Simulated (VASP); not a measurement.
# Hf in VASP: single point with PBEsol

Aim: the single point of Hf with PBEsol.

Program: VASP 6.6.1. These are calculated values, not measurements. Logs are shortened: lines on timing, memory, paths and dates and some standing lists are left out, and cuts for length are marked.

## Step 1: The cell of the first run

The cell holds a slab with vacuum, 3 atoms: a = 3.270 Å, b = 3.270 Å, c = 25.548 Å, α = 90.00°, β = 90.00°, γ = 120.00°.

## Step 2: Single point, PBEsol

Contents of INCAR:

```
  PREC = Accurate
  ENCUT = 400
  EDIFF = 1E-6
  ISMEAR = 1
  SIGMA = 0.1
  LREAL = False
  LASPH = True
  NELM = 120
  ALGO = Normal
  ISIF = 2
  LWAVE = False
  LCHARG = False
  LDIPOL = True
  IDIPOL = 3
  DIPOL = 0.5 0.5 0.366
  GGA = PS
  NBANDS = 22
  GGA_COMPAT = False
  NELMDL = -8
```

Contents of KPOINTS:

```
Automatic mesh
0
Gamma
  12 12 1
```

Contents of POSCAR:

```
Hf
1.0
    3.2702223828      0.0000000000      0.0000000000
   -1.6351111914      2.8320956595      0.0000000000
    0.0000000000      0.0000000000     25.5484903979
Hf
3
Direct
    0.6666666667      0.3333333333      0.2739887912
    0.3333333333      0.6666666667      0.3651366930
    0.6666666667      0.3333333333      0.4602264903
```

Potentials or basis: VASP PAW PBE potentials, release 64 (Hf_pv).

On the command line:

```
> cat potpaw_PBE.64/Hf_pv/POTCAR > POTCAR
> mpirun -np 1 vasp_std > vasp.out
```

OUTCAR:

```text
PREC = Accurate
   ENCUT = 400
   EDIFF = 1E-6
   ISMEAR = 1
   LREAL = False
   LASPH = True
   NELM = 120
   ISIF = 2
   GGA = PS
   NELMDL = -8

 ion  position               nearest neighbor table
   1  0.667  0.333  0.274-   2 3.00   2 3.00   2 3.00
   2  0.333  0.667  0.365-   1 3.00   1 3.00   1 3.00   3 3.08   3 3.08   3 3.08
   3  0.667  0.333  0.460-   2 3.08   2 3.08   2 3.08

  LATTYP: Found a hexagonal cell.
 ALAT       =     3.2702223828
 C/A-ratio  =     7.8124627035

  Lattice vectors:

 A1 = (   3.2702223828,   0.0000000000,   0.0000000000)
 A2 = (  -1.6351111914,   2.8320956595,   0.0000000000)
 A3 = (   0.0000000000,   0.0000000000,  25.5484903979)

Analysis of symmetry for initial positions (statically):
=====================================================================
 Subroutine PRICEL returns:
 Original cell was already a primitive cell.

 Routine SETGRP: Setting up the symmetry group for a
 hexagonal supercell.

 Subroutine GETGRP returns: Found  6 space group operations
 (whereof  6 operations were pure point group operations)
 out of a pool of 24 trial point group operations.

The static configuration has the point symmetry C_3v.

Analysis of symmetry for dynamics (positions and initial velocities):
=====================================================================
 Subroutine PRICEL returns:
 Original cell was already a primitive cell.

 Routine SETGRP: Setting up the symmetry group for a
 hexagonal supercell.

 Subroutine GETGRP returns: Found  6 space group operations
 (whereof  6 operations were pure point group operations)
 out of a pool of 24 trial point group operations.

The dynamic configuration has the point symmetry C_3v.

 Subroutine INISYM returns: Found  6 space group operations
 (whereof  6 operations are pure point group operations),
 and found     1 'primitive' translations

----------------------------------------------------------------------------------------

                                     Primitive cell

  volume of cell :     236.6195

  direct lattice vectors                    reciprocal lattice vectors
     3.270222383  0.000000000  0.000000000     0.305789602  0.176547709  0.000000000
    -1.635111191  2.832095660  0.000000000     0.000000000  0.353095418  0.000000000
     0.000000000  0.000000000 25.548490398     0.000000000  0.000000000  0.039141256

  length of vectors
     3.270222383  3.270222383 25.548490398     0.353095418  0.353095418  0.039141256

  position of ions in fractional coordinates (direct lattice)
     0.666666667  0.333333333  0.273988791
     0.333333333  0.666666667  0.365136693
     0.666666667  0.333333333  0.460226490

  ion indices of the primitive-cell ions
   primitive index   ion index
                 1           1
                 2           2
                 3           3

----------------------------------------------------------------------------------------

 KPOINTS: Automatic mesh

Automatic generation of k-mesh.
 Grid dimensions read from file:
 generate k-points for:   12   12    1

 Generating k-lattice:

  Cartesian coordinates                     Fractional coordinates (reciprocal lattice)
     0.025482467  0.014712309  0.000000000     0.083333333  0.000000000  0.000000000
     0.000000000  0.029424618  0.000000000     0.000000000  0.083333333  0.000000000
     0.000000000  0.000000000  0.039141256     0.000000000  0.000000000  1.000000000

  Length of vectors
     0.029424618  0.029424618  0.039141256

  Shift w.r.t. Gamma in fractional coordinates (k-lattice)
     0.000000000  0.000000000  0.000000000

 Subroutine IBZKPT returns following result:
 ===========================================

 Found     19 irreducible k-points:

 Following reciprocal coordinates:
            Coordinates               Weight
  0.000000  0.000000  0.000000      1.000000
  0.083333  0.000000  0.000000      6.000000
  0.166667 -0.000000  0.000000      6.000000
  0.250000  0.000000  0.000000      6.000000
  0.333333  0.000000  0.000000      6.000000
  0.416667  0.000000  0.000000      6.000000
[... 11 lines left out ...]
  0.333333  0.250000  0.000000     12.000000
  0.333333  0.333333  0.000000      2.000000
   k-points           NKPTS =     19   k-points in BZ     NKDIM =     19   number of bands    NBANDS=     22
   number of dos      NEDOS =    301   number of ions     NIONS =      3
   total plane-waves  NPLWV =  96768
   dimension x,y,z NGX =    24 NGY =   24 NGZ =  168
   dimension x,y,z NGXF=    48 NGYF=   48 NGZF=  336
   ions per type =               3
   NGX,Y,Z   is equivalent  to a cutoff of  12.20, 12.20, 10.93 a.u.
   NGXF,Y,Z  is equivalent  to a cutoff of  24.40, 24.40, 21.86 a.u.
 SYSTEM =  unknown system
   PREC   = accura    normal or accurate (medium, high low for compatibility)
   ISTART =      0    job   : 0-new  1-cont  2-samecut
   ICHARG =      2    charge: 1-file 2-atom 10-const
   ISPIN  =      1    spin polarized calculation?
   LNONCOLLINEAR =      F non collinear calculations
   LSORBIT =      F    spin-orbit coupling
   LASPH  =      T    aspherical Exc in radial PAW
   ENCUT  =  400.0 eV  29.40 Ry    5.42 a.u.   5.33  5.33 41.66*2*pi/ulx,y,z
   NELM   =    120;   NELMIN=  2; NELMDL= -8     # of ELM steps
   EDIFF  = 0.1E-05   stopping-criterion for ELM
   LREAL  =      F    real-space projection
   EDIFFG = 0.1E-04   stopping-criterion for IOM
   NSW    =      0    number of steps for IOM
   IBRION =     -1    ionic relax: 0-MD 1-quasi-New 2-CG
   NFREE  =      0    steps in history (QN), initial steepest desc. (CG)
   ISIF   =      2    stress and relaxation
   ISYM   =      2    0-nonsym 1-usesym 2-fastsym
   POTIM  = 0.5000    time-step for ionic-motion
   TEBEG  =    0.0;   TEEND  =   0.0 temperature during run
   PSTRESS=    0.0 pullay stress
   NELECT =      30.0000    total number of electrons
   NUPDOWN=      -1.0000    fix difference up-down
   EMIN   =  10.00;   EMAX   =-10.00  energy-range for DOS
   EFERMI =   0.00;   METHOD = LEGACY
   ISMEAR =     1;   SIGMA  =   0.10  broadening in eV -4-tet -1-fermi 0-gaus
   EFERMI_NEDOS =   21; number of points for ismear=-14 and -15
   IALGO  =     38    algorithm
   IMIX   =      4    mixing-type and parameters
     AMIX     =   0.40;   BMIX     =  1.00
     AMIX_MAG =   1.60;   BMIX_MAG =  1.00
  volume/ion in A,a.u.               =      78.87       532.26
  Fermi-wavevector in a.u.,A,eV,Ry     =   0.822429  1.554166  9.202838  0.676390
  Thomas-Fermi vector in A             =   1.933762
   LORBIT       =      0    0 simple, 1 ext, 2 COOP (PROOUT), +10 PAW based schemes
   GGA     = PS    functional components
   LHFCALC =     F    Hartree Fock is set to
   AEXX    =    0.0000 exact exchange contribution
   IVDW    =     0    specifies the selected vdW correction
   LEPSILON=     F    determine dielectric tensor
   LRPA    =     F    only Hartree local field effects (RPA)
 non-spin polarized calculation
 Methfessel and Paxton  Order N= 1 SIGMA  =   0.10
  energy-cutoff  :      400.00
  volume of cell :      236.62
 maximum number of plane-waves:      4355
 NGX is ok and might be reduce to    24

 dipolmoment           0.000000      0.000000      0.006898 electrons x Angstroem

 number of electron      29.9999995 magnetization

 dipolmoment           0.000000      0.000000     -0.002194 electrons x Angstroem

 Free energy of the ion-electron system (eV)
  ---------------------------------------------------
  ext. energy  EPLUGINS =         0.00000000
  ---------------------------------------------------
  free energy    TOTEN  =       -29.14741093 eV

  energy without entropy =      -29.14836183  energy(sigma->0) =      -29.14772790

 E-fermi :  -1.5404     XC(G=0):  -4.0546

 val. band max:       -1.6045338956   @ k =   0.3333   0.3333   0.0000
 cond. band min:      -1.5148427922   @ k =   0.3333   0.1667   0.0000
 fundamental gap:      0.0896911034
 Fermi energy:        -1.5404114891

 k-point     1 :       0.0000    0.0000    0.0000
  band No.  band energies     occupation
      1     -32.6689      2.00000
      2     -32.5136      2.00000
      3     -32.1234      2.00000
      4     -32.1234      2.00000
      5     -32.0590      2.00000
      6     -32.0590      2.00000
[... 14 lines left out ...]
     21       0.1055     -0.00000
     22       0.3254     -0.00000

 k-point     2 :       0.0833    0.0000    0.0000
  band No.  band energies     occupation
      1     -32.6586      2.00000
      2     -32.5131      2.00000
      3     -32.1554      2.00000
      4     -32.1309      2.00000
      5     -32.0942      2.00000
      6     -32.0668      2.00000
[... 14 lines left out ...]
     21       0.2597     -0.00000
     22       0.4865      0.00000

 k-point     3 :       0.1667   -0.0000    0.0000
  band No.  band energies     occupation
      1     -32.6306      2.00000
      2     -32.5128      2.00000
      3     -32.2415      2.00000
      4     -32.1850      2.00000
      5     -32.1515      2.00000
      6     -32.0880      2.00000
[... 14 lines left out ...]
     21       0.5296      0.00000
     22       0.7096      0.00000

 k-point     4 :       0.2500    0.0000    0.0000
  band No.  band energies     occupation
      1     -32.5942      2.00000
      2     -32.5156      2.00000
      3     -32.3539      2.00000
      4     -32.3013      2.00000
      5     -32.1794      2.00000
      6     -32.1167      2.00000
[... 14 lines left out ...]
     21       0.7228      0.00000
     22       1.0691      0.00000

 k-point     5 :       0.3333    0.0000    0.0000
  band No.  band energies     occupation
      1     -32.5686      2.00000
      2     -32.5286      2.00000
      3     -32.4488      2.00000
      4     -32.4098      2.00000
      5     -32.2073      2.00000
      6     -32.1451      2.00000
[... 14 lines left out ...]
     21       1.2247      0.00000
     22       1.3373      0.00000

 k-point     6 :       0.4167    0.0000    0.0000
  band No.  band energies     occupation
      1     -32.5812      2.00000
      2     -32.5627      2.00000
      3     -32.4916      2.00000
      4     -32.4591      2.00000
      5     -32.2276      2.00000
      6     -32.1657      2.00000
[... 14 lines left out ...]
     21       1.6515      0.00000
     22       1.7709      0.00000

 k-point     7 :       0.5000    0.0000    0.0000
  band No.  band energies     occupation
      1     -32.6029      2.00000
      2     -32.5736      2.00000
      3     -32.5119      2.00000
      4     -32.4569      2.00000
      5     -32.2351      2.00000
      6     -32.1732      2.00000
[... 199 lines left out ...]
      6     -32.2413      2.00000
[... 14 lines left out ...]
     21       1.6534      0.00000
     22       1.9365      0.00000

 k-point    16 :       0.4167    0.1667    0.0000
  band No.  band energies     occupation
      1     -32.5625      2.00000
      2     -32.5554      2.00000
      3     -32.4884      2.00000
      4     -32.4470      2.00000
      5     -32.3073      2.00000
      6     -32.2544      2.00000
[... 14 lines left out ...]
     21       1.9243      0.00000
     22       2.2406      0.00000

 k-point    17 :       0.2500    0.2500    0.0000
  band No.  band energies     occupation
      1     -32.5479      2.00000
      2     -32.5219      2.00000
      3     -32.4639      2.00000
      4     -32.4329      2.00000
      5     -32.3214      2.00000
      6     -32.2722      2.00000
[... 14 lines left out ...]
     21       1.5695      0.00000
     22       1.7589      0.00000

 k-point    18 :       0.3333    0.2500    0.0000
  band No.  band energies     occupation
      1     -32.5450      2.00000
      2     -32.5192      2.00000
      3     -32.4598      2.00000
      4     -32.4381      2.00000
      5     -32.3663      2.00000
      6     -32.3203      2.00000
[... 14 lines left out ...]
     21       1.9920      0.00000
     22       2.1477      0.00000

 k-point    19 :       0.3333    0.3333    0.0000
  band No.  band energies     occupation
      1     -32.5415      2.00000
      2     -32.4814      2.00000
      3     -32.4444      2.00000
      4     -32.4370      2.00000
      5     -32.3942      2.00000
      6     -32.3823      2.00000
[... 14 lines left out ...]
     21       2.1059      0.00000
     22       2.2949      0.00000

------------------------ aborting loop because EDIFF is reached ----------------------------------------

 vacuum level on the upper side and lower side of the slab       (xc-potential included)        -0.028         0.014

  FORCE on cell =-STRESS in cart. coord.  units (eV):
  Direction    XX          YY          ZZ          XY          YZ          ZX
  --------------------------------------------------------------------------------------
  -------------------------------------------------------------------------------------
  Total       -5.1577501     -5.1577501     -0.9754229     -0.0000000      0.0000000      0.0000000
  in kB      -34.9237146    -34.9237146     -6.6046999     -0.0000000      0.0000000      0.0000000
  external PRESSURE =     -25.4840431 kB  Pullay stress =       0.0000000 kB

 VOLUME and BASIS-vectors are now :
 -----------------------------------------------------------------------------
  energy-cutoff  :      400.00
  volume of cell :      236.62
      direct lattice vectors                 reciprocal lattice vectors
     3.270222383  0.000000000  0.000000000     0.305789602  0.176547709  0.000000000
    -1.635111191  2.832095660  0.000000000     0.000000000  0.353095418  0.000000000
     0.000000000  0.000000000 25.548490398     0.000000000  0.000000000  0.039141256

 POSITION                                       TOTAL-FORCE (eV/Angst)
 -----------------------------------------------------------------------------------
      1.63511      0.94403      7.00000         0.000000     -0.000000     -0.016532
     -0.00000      1.88806      9.32869        -0.000000      0.000000      0.420325
      1.63511      0.94403     11.75809        -0.000000      0.000000     -0.403793
 -----------------------------------------------------------------------------------
    total drift:                               -0.000000      0.000000      0.000031

  FREE ENERGIE OF THE ION-ELECTRON SYSTEM (eV)
  ---------------------------------------------------
  free  energy   TOTEN  =       -29.1474109345 eV

  energy  without entropy=      -29.1483618272  energy(sigma->0) =      -29.14772790

 vacuum level on the upper side and lower side of the slab         2.621         2.665
```

It took 4.3 min on 1 thread of Intel Xeon 8481C, shared host; peak memory 0.31 GiB.

Results:

```
Free energy            : -29.1474 eV
Largest force          : 0.420 eV/Å
Band gap on the k mesh : zero (bands 15 and 16 overlap by 1.29 eV)
```

Forces on the atoms (eV/Å):
```
Hf   0.000  0.000 -0.017
Hf   0.000  0.000  0.420
Hf   0.000  0.000 -0.404
```

Caveat: the PAW data sets were made with another functional, which shifts forces and pressure a little; spin-orbit coupling is left out, which moves the levels of the heavy elements.

The gap in the log of VASP goes by the Fermi energy; the results here count the filled bands.